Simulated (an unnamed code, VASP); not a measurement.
# SnSe2 in VASP and in the unnamed code

POSCAR

```
SnSe2
1.0
    3.6817855874      0.0000000000      0.0000000000
   -1.8408927937      3.1885198499      0.0000000000
    0.0000000000      0.0000000000     30.0650267632
Sn Se
1 2
Direct
    0.0000000000      0.0000000000      0.2993511388
    0.3333333333      0.6666666667      0.3532881762
    0.6666666667      0.3333333333      0.2454141014
```

File INCAR.step1:

```
  PREC = Accurate
  ENCUT = 400
  EDIFF = 1E-5
  ISMEAR = 0
  SIGMA = 0.01
  LREAL = False
  LASPH = True
  NELM = 120
  ALGO = Normal
  ISIF = 2
  LWAVE = True
  LDIPOL = True
  IDIPOL = 3
  DIPOL = 0.5 0.5 0.299
  NBANDS = 20
  GGA = PE
  GGA_COMPAT = False
  NELMDL = -8
```

INCAR.step2

```
  PREC = Accurate
  ENCUT = 400
  EDIFF = 1E-6
  ISMEAR = 0
  SIGMA = 0.01
  LREAL = False
  LASPH = True
  NELM = 120
  ALGO = Normal
  ISIF = 2
  LWAVE = False
  LCHARG = True
  LDIPOL = True
  IDIPOL = 3
  DIPOL = 0.5 0.5 0.299
  GGA = PE
  LHFCALC = True
  HFSCREEN = 0.2079
  PRECFOCK = Normal
  LELF = True
  LVHAR = True
  LVACPOTAV = True
  NBANDS = 20
  ISTART = 1
  GGA_COMPAT = False
```

File KPOINTS:

```
Automatic mesh
0
Gamma
  6 6 1
```

Input for the unnamed code:

```yaml
crystal:
  lattice:
    - [3.6817855874, 0.0, 0.0]
    - [-1.8408927937, 3.1885198499, 0.0]
    - [0.0, 0.0, 30.0650267632]
  atoms:
    - { symbol: Sn, position: [0.0, 0.0, 0.2993511388] }
    - { symbol: Se, position: [0.3333333333, 0.6666666667, 0.3532881762] }
    - { symbol: Se, position: [0.6666666667, 0.3333333333, 0.2454141014] }
  periodic: [true, true, false]
kpoints:
  mp_grid: { grid: [6, 6, 1] }
  band_path:
    path:
      - [0.0, 0.0, 0.0]
      - [0.5, 0.0, 0.0]
      - [0.3333333333, 0.3333333333, 0.0]
      - [-0.096354, 0.0, 0.0]
      - [0.0, 0.5, 0.0]
    npoints: 1
hamiltonian:
  xc: hse06
scf:
  occupations: { method: fixed }
  n_extra_bands: 4
output:
  forces: true
  stress: true
  eigenvalues: true
  write_density: true
  write_potential: true
  elf: true
  volumetric_format: npy
```

Change from the starting cell: hydrostatic strain -4.0%.

Alike in both runs: task single point; functional HSE06; k mesh 6 × 6 × 1; no spin polarisation.

```csv
,VASP,unnamed code
version,VASP 6.6.1,unnamed code
potentials or method,"VASP PAW PBE potentials, release 64 (Sn_d, Se)","plane waves, PAW"
plane-wave cutoff (eV),400,420
occupations,"gaussian, width 0.01 eV",fixed
valence electrons in the cell,26,46
```

```csv
,VASP,unnamed code,unnamed code less VASP
gap on the k mesh at the Fermi level (eV),1.35,1.34,-0.011
rms of the force components (eV/Å),0.074,0.067,-0.0073
```

Atom by atom the forces differ by 0.007 eV/Å (rms over components). VASP's potentials hold 26 valence electrons a cell and the unnamed code's 46, so a difference there can come from the potentials and not from the codes. The unnamed code's warnings: stress exchange threshold loose, stress scf threshold loose.

Time and hardware:

|  | VASP | unnamed code |
| --- | --- | --- |
| wall time | not given | 38 s |
| run on | 1 core | 2 threads |
| processor | AMD EPYC 7R13 (Zen 3) | AMD EPYC 7R13 (Zen 3) |
| GPUs | none | 1 NVIDIA H100 GPU |
| launch command | `mpirun -np 1 vasp_std > vasp.out` | not recorded |

Each time is that of a single run on a shared host, so it is rough. A run may also have computed things that aren't shown. The unnamed code was a development build.
